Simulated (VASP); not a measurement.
# Zn6GaO8 (a cell with a defect) in VASP: notebook

Zn6GaO8 (a cell with a defect) is run at these levels: PBE; tasks: single point.

Everything below comes from runs of VASP 6.6.1. Logs are shortened: lines on timing, memory, paths and dates and some standing lists are left out, and cuts for length are marked.

## (1) The cell of the first run

The cell holds a defect, 15 atoms: a = 6.410 Å, b = 5.551 Å, c = 5.122 Å, α = 90.00°, β = 90.00°, γ = 90.00°.

## (2) Single point, PBE

Input file INCAR:

```
ALGO = Normal ; EDIFF = 1E-6
ENCUT = 520 ; GGA = PE
ISIF = 2 ; ISMEAR = -1
LASPH = True ; LCHARG = False
LREAL = Auto ; LWAVE = False
NBANDS = 80 ; NELECT = 132.0
NELM = 100 ; PREC = Accurate
SIGMA = 0.05
```

Input file KPOINTS:

```
k-points
0
Gamma
  2 2 2
```

Input file POSCAR:

```
Zn6GaO8
1.0
   -3.2049000000     -5.5510500000      0.0000000000
    4.8073500000     -2.7755250000      0.0000000000
    0.0000000000      0.0000000000      5.1216000000
Zn O Ga
6 8 1
Direct
    0.4977890914      0.3327261920     -0.0011269916
    0.4972107292      0.6707665691      0.5035602156
    0.2384502750      0.8355491667     -0.0049400578
   -0.0044938982      0.6542062686      0.4994841456
    0.7526530006      0.8364898752     -0.0022512496
    0.7573662927      0.1697451260      0.5023789441
    0.4876800968      0.3285812229      0.3865690409
    0.4963404933      0.6681276893      0.8895985629
    0.2458921165      0.8485780408      0.3833907373
    0.2608933199      0.1600850782      0.8654131521
    0.0067846575      0.3270685823      0.3874484536
   -0.0054519567      0.6819445274      0.8724435723
    0.7477063000      0.8323167485      0.3787599578
    0.7329087598      0.1583573662      0.8756462824
    0.2418131951      0.1707269304      0.5038031084
```

Potentials or basis: VASP PAW PBE potentials, release 64 (Zn, O, Ga_d).

Run with:

```sh
cat potpaw_PBE.64/Zn/POTCAR potpaw_PBE.64/O/POTCAR potpaw_PBE.64/Ga_d/POTCAR > POTCAR
mpirun -np 1 vasp_std > vasp.out
```

OUTCAR:

```text
EDIFF = 1E-6
   ENCUT = 520
   GGA = PE
   ISIF = 2
   ISMEAR = -1
   LASPH = True
   LREAL = Auto
   NELECT = 132.0
   NELM = 100
   PREC = Accurate

 ion  position               nearest neighbor table
   1  0.498  0.333  0.999-  14 1.90  10 1.92   8 1.94   7 1.99
   2  0.497  0.671  0.504-  13 1.95   8 1.98   9 1.99   7 1.99
   3  0.238  0.836  0.995-  12 1.89  10 1.93   8 1.97   9 1.99
   4  0.996  0.654  0.499-  11 1.91  12 1.92  13 1.97   9 2.02
   5  0.753  0.836  0.998-  12 1.88  14 1.90  13 1.95   8 1.97
   6  0.757  0.170  0.502-  11 1.91  14 1.92  13 1.98   7 2.03
   7  0.488  0.329  0.387-  15 1.90   1 1.99   2 1.99   6 2.03
   8  0.496  0.668  0.890-   1 1.94   5 1.97   3 1.97   2 1.98
   9  0.246  0.849  0.383-  15 1.89   2 1.99   3 1.99   4 2.02
  10  0.261  0.160  0.865-  15 1.86   1 1.92   3 1.93
  11  0.007  0.327  0.387-  15 1.84   4 1.91   6 1.91
  12  0.995  0.682  0.872-   5 1.88   3 1.89   4 1.92
  13  0.748  0.832  0.379-   2 1.95   5 1.95   4 1.97   6 1.98
  14  0.733  0.158  0.876-   5 1.90   1 1.90   6 1.92
  15  0.242  0.171  0.504-  11 1.84  10 1.86   9 1.89   7 1.90

  LATTYP: Found a simple orthorhombic cell.
 ALAT       =     5.1216000000
 B/A-ratio  =     1.0838506960
 C/A-ratio  =     1.2515230236

  Lattice vectors:

 A1 = (   0.0000000000,   0.0000000000,  -5.1216000000)
 A2 = (   4.8073500000,  -2.7755250000,   0.0000000000)
 A3 = (  -3.2049000000,  -5.5510500000,   0.0000000000)

Analysis of symmetry for initial positions (statically):
=====================================================================
 Subroutine PRICEL returns:
 Original cell was already a primitive cell.

 Routine SETGRP: Setting up the symmetry group for a
 simple orthorhombic supercell.

 Subroutine GETGRP returns: Found  1 space group operations
 (whereof  1 operations were pure point group operations)
 out of a pool of  8 trial point group operations.

The static configuration has the point symmetry C_1 .

Analysis of symmetry for dynamics (positions and initial velocities):
=====================================================================
 Subroutine PRICEL returns:
 Original cell was already a primitive cell.

 Routine SETGRP: Setting up the symmetry group for a
 simple orthorhombic supercell.

 Subroutine GETGRP returns: Found  1 space group operations
 (whereof  1 operations were pure point group operations)
 out of a pool of  8 trial point group operations.

The dynamic configuration has the point symmetry C_1 .

 Subroutine INISYM returns: Found  1 space group operations
 (whereof  1 operations are pure point group operations),
 and found     1 'primitive' translations

----------------------------------------------------------------------------------------

                                     Primitive cell

  volume of cell :     182.2323

  direct lattice vectors                    reciprocal lattice vectors
    -3.204900000 -5.551050000  0.000000000    -0.078005554 -0.135109574  0.000000000
     4.807350000 -2.775525000  0.000000000     0.156011108 -0.090073049  0.000000000
     0.000000000  0.000000000  5.121600000     0.000000000  0.000000000  0.195251484

  length of vectors
     6.409800318  5.551049725  5.121600000     0.156011100  0.180146107  0.195251484

  position of ions in fractional coordinates (direct lattice)
     0.497789091  0.332726192  0.998873008
     0.497210729  0.670766569  0.503560216
     0.238450275  0.835549167  0.995059942
     0.995506102  0.654206269  0.499484146
     0.752653001  0.836489875  0.997748750
     0.757366293  0.169745126  0.502378944
     0.487680097  0.328581223  0.386569041
     0.496340493  0.668127689  0.889598563
     0.245892117  0.848578041  0.383390737
     0.260893320  0.160085078  0.865413152
     0.006784657  0.327068582  0.387448454
     0.994548043  0.681944527  0.872443572
     0.747706300  0.832316748  0.378759958
     0.732908760  0.158357366  0.875646282
     0.241813195  0.170726930  0.503803108

  ion indices of the primitive-cell ions
   primitive index   ion index
                 1           1
                 2           2
                 3           3
                 4           4
                 5           5
                 6           6
                 7           7
                 8           8
                 9           9
                10          10
                11          11
                12          12
                13          13
                14          14
                15          15

----------------------------------------------------------------------------------------

 KPOINTS: k-points

Automatic generation of k-mesh.
 Grid dimensions read from file:
 generate k-points for:    2    2    2

 Generating k-lattice:

  Cartesian coordinates                     Fractional coordinates (reciprocal lattice)
    -0.039002777 -0.067554787  0.000000000     0.500000000  0.000000000  0.000000000
     0.078005554 -0.045036525  0.000000000     0.000000000  0.500000000  0.000000000
     0.000000000  0.000000000  0.097625742     0.000000000  0.000000000  0.500000000

  Length of vectors
     0.078005550  0.090073054  0.097625742

  Shift w.r.t. Gamma in fractional coordinates (k-lattice)
     0.000000000  0.000000000  0.000000000

 Subroutine IBZKPT returns following result:
 ===========================================

 Found      8 irreducible k-points:

 Following reciprocal coordinates:
            Coordinates               Weight
  0.000000  0.000000  0.000000      1.000000
  0.500000  0.000000  0.000000      1.000000
 -0.000000  0.500000  0.000000      1.000000
  0.500000  0.500000  0.000000      1.000000
  0.000000  0.000000  0.500000      1.000000
  0.500000  0.000000  0.500000      1.000000
 -0.000000  0.500000  0.500000      1.000000
  0.500000  0.500000  0.500000      1.000000
   k-points           NKPTS =      8   k-points in BZ     NKDIM =      8   number of bands    NBANDS=     80
   number of dos      NEDOS =    301   number of ions     NIONS =     15
   total plane-waves  NPLWV =  80640
   dimension x,y,z NGX =    48 NGY =   42 NGZ =   40
   dimension x,y,z NGXF=    96 NGYF=   84 NGZF=   80
   ions per type =               6   8   1
   NGX,Y,Z   is equivalent  to a cutoff of  12.45, 12.58, 12.98 a.u.
   NGXF,Y,Z  is equivalent  to a cutoff of  24.90, 25.16, 25.97 a.u.
 SYSTEM =  unknown system
   PREC   = accura    normal or accurate (medium, high low for compatibility)
   ISTART =      0    job   : 0-new  1-cont  2-samecut
   ICHARG =      2    charge: 1-file 2-atom 10-const
   ISPIN  =      1    spin polarized calculation?
   LNONCOLLINEAR =      F non collinear calculations
   LSORBIT =      F    spin-orbit coupling
   LASPH  =      T    aspherical Exc in radial PAW
   ENCUT  =  520.0 eV  38.22 Ry    6.18 a.u.  11.92 10.32  9.52*2*pi/ulx,y,z
   NELM   =    100;   NELMIN=  2; NELMDL= -5     # of ELM steps
   EDIFF  = 0.1E-05   stopping-criterion for ELM
   LREAL  =      T    real-space projection
   EDIFFG = 0.1E-04   stopping-criterion for IOM
   NSW    =      0    number of steps for IOM
   IBRION =     -1    ionic relax: 0-MD 1-quasi-New 2-CG
   NFREE  =      0    steps in history (QN), initial steepest desc. (CG)
   ISIF   =      2    stress and relaxation
   ISYM   =      2    0-nonsym 1-usesym 2-fastsym
   POTIM  = 0.5000    time-step for ionic-motion
   TEBEG  =    0.0;   TEEND  =   0.0 temperature during run
   PSTRESS=    0.0 pullay stress
   NELECT =     132.0000    total number of electrons
   NUPDOWN=      -1.0000    fix difference up-down
   EMIN   =  10.00;   EMAX   =-10.00  energy-range for DOS
   EFERMI =   0.00;   METHOD = LEGACY
   ISMEAR =    -1;   SIGMA  =   0.05  broadening in eV -4-tet -1-fermi 0-gaus
   EFERMI_NEDOS =   21; number of points for ismear=-14 and -15
   IALGO  =     38    algorithm
   IMIX   =      4    mixing-type and parameters
     AMIX     =   0.40;   BMIX     =  1.00
     AMIX_MAG =   1.60;   BMIX_MAG =  1.00
  volume/ion in A,a.u.               =      12.15        81.98
  Fermi-wavevector in a.u.,A,eV,Ry     =   1.470250  2.778369 29.410812  2.161634
  Thomas-Fermi vector in A             =   2.585529
   LORBIT       =      0    0 simple, 1 ext, 2 COOP (PROOUT), +10 PAW based schemes
   GGA     = PE    functional components
   LHFCALC =     F    Hartree Fock is set to
   AEXX    =    0.0000 exact exchange contribution
   IVDW    =     0    specifies the selected vdW correction
   LEPSILON=     F    determine dielectric tensor
   LRPA    =     F    only Hartree local field effects (RPA)
 non-spin polarized calculation
  energy-cutoff  :      520.00
  volume of cell :      182.23
 maximum number of plane-waves:      4924
 NGX is ok and might be reduce to    48

 number of electron     132.0000016 magnetization

 Free energy of the ion-electron system (eV)
  ---------------------------------------------------
  ext. energy  EPLUGINS =         0.00000000
  ---------------------------------------------------
  free energy    TOTEN  =       -69.90190319 eV

  energy without entropy =      -69.83990275  energy(sigma->0) =      -69.87090297

 E-fermi :   0.6725     XC(G=0): -10.5760

 val. band max:        0.6408389409   @ k =   0.5000   0.5000   0.0000
 cond. band min:       0.7142272151   @ k =  -0.0000   0.5000   0.0000
 fundamental gap:      0.0733882742
 Fermi energy:         0.6725047097

 k-point     1 :       0.0000    0.0000    0.0000
  band No.  band energies     occupation
      1     -17.3502      2.00000
      2     -16.8036      2.00000
      3     -16.6561      2.00000
      4     -16.5336      2.00000
      5     -16.4652      2.00000
      6     -16.2995      2.00000
[... 70 lines left out ...]
     77       9.7394      0.00000
     78       9.8213      0.00000
[... 565 lines left out ...]
     77      10.1209      0.00000
     78      10.3657      0.00000
 [bands above 78 left out]

------------------------ aborting loop because EDIFF is reached ----------------------------------------

  FORCE on cell =-STRESS in cart. coord.  units (eV):
  Direction    XX          YY          ZZ          XY          YZ          ZX
  --------------------------------------------------------------------------------------
  -------------------------------------------------------------------------------------
  Total        0.0906391      0.0164295      1.8299947     -0.0736799      0.1227060      0.1183356
  in kB        0.7968943      0.1444471     16.0892259     -0.6477904      1.0788250      1.0404006
  external PRESSURE =       5.6768558 kB  Pullay stress =       0.0000000 kB

 VOLUME and BASIS-vectors are now :
 -----------------------------------------------------------------------------
  energy-cutoff  :      520.00
  volume of cell :      182.23
      direct lattice vectors                 reciprocal lattice vectors
    -3.204900000 -5.551050000  0.000000000    -0.078005554 -0.135109574  0.000000000
     4.807350000 -2.775525000  0.000000000     0.156011108 -0.090073049  0.000000000
     0.000000000  0.000000000  5.121600000     0.000000000  0.000000000  0.195251484

 POSITION                                       TOTAL-FORCE (eV/Angst)
 -----------------------------------------------------------------------------------
      0.00417     -3.68674      5.11583         0.021963     -0.003827      0.035475
      1.63110     -4.62177      2.57903        -0.005559      0.009997     -0.000071
      3.25257     -3.64274      5.09630        -0.009376     -0.017215      0.029546
     -0.04550     -7.34187      2.55816         0.010303     -0.017255     -0.019127
      1.60912     -6.49971      5.11007        -0.004464      0.026246      0.020547
     -1.61126     -4.67531      2.57298         0.018078      0.014853     -0.021394
      0.01664     -3.61912      1.97985        -0.001683      0.005646      0.008651
      1.62120     -4.60962      4.55617         0.009768     -0.001982      0.004993
      3.29135     -3.72021      1.96357         0.006654      0.006522      0.000268
     -0.06655     -1.89255      4.43230         0.034748      0.019699     -0.028833
      1.55059     -0.94545      1.98436        -0.029272     -0.017563     -0.061764
      0.09092     -7.41354      4.46831        -0.064689      0.032145      0.018207
      1.60491     -6.46067      1.93986         0.003371     -0.004618      0.012422
     -1.58762     -4.50794      4.48471         0.006461     -0.058634      0.015911
      0.04576     -1.81617      2.58028         0.003696      0.005986     -0.014829
 -----------------------------------------------------------------------------------
    total drift:                                0.005198     -0.003144      0.003839

  FREE ENERGIE OF THE ION-ELECTRON SYSTEM (eV)
  ---------------------------------------------------
  free  energy   TOTEN  =       -69.9019031895 eV

  energy  without entropy=      -69.8399027500  energy(sigma->0) =      -69.87090297
```

Run time: 2.4 min. Hardware: 1 thread of Intel Xeon 6975P-C (Granite Rapids), shared host; peak memory 0.3 GiB.

Results:

| Quantity | Value |
| --- | --- |
| Free energy | -69.9019 eV |
| Largest force | 0.074 eV/Å |

Forces in eV/Å, atoms in the order of the input:
```
Zn   0.022 -0.004  0.035
Zn  -0.006  0.010  0.000
Zn  -0.009 -0.017  0.030
Zn   0.010 -0.017 -0.019
Zn  -0.004  0.026  0.021
Zn   0.018  0.015 -0.021
O   -0.002  0.006  0.009
O    0.010 -0.002  0.005
O    0.007  0.007  0.000
O    0.035  0.020 -0.029
O   -0.029 -0.018 -0.062
O   -0.065  0.032  0.018
O    0.003 -0.005  0.012
O    0.006 -0.059  0.016
Ga   0.004  0.006 -0.015
```

Levels at points of the mesh, in eV from the Fermi level:
```csv
k point,band 64,band 65,band 66,band 67,band 68,band 69
"(0.00, 0.00, 0.00)",-0.30,0.21,0.27,0.30,1.87,6.14
"(0.50, 0.00, 0.00)",-0.27,-0.15,0.04,0.12,3.56,4.11
"(0.00, 0.50, 0.00)",-0.19,-0.13,-0.10,0.04,4.09,4.24
"(0.50, 0.50, 0.00)",-0.36,-0.29,-0.24,-0.03,4.97,5.06
"(0.00, 0.00, 0.50)",-0.33,-0.32,0.09,0.13,3.94,4.93
"(0.50, 0.00, 0.50)",-0.51,-0.31,-0.22,-0.08,5.00,5.35
"(0.00, 0.50, 0.50)",-0.64,-0.49,-0.29,-0.12,5.21,5.51
"(0.50, 0.50, 0.50)",-0.76,-0.48,-0.25,-0.21,5.88,5.96
```

Caveat: the k points lie up to 0.61 Å⁻¹ apart; the cell carries a net charge on a neutralising background, which shifts energy and pressure; the cell is charged against a uniform background, so pressure and absolute levels hang on convention.

(Continued in part 2 of 2.)
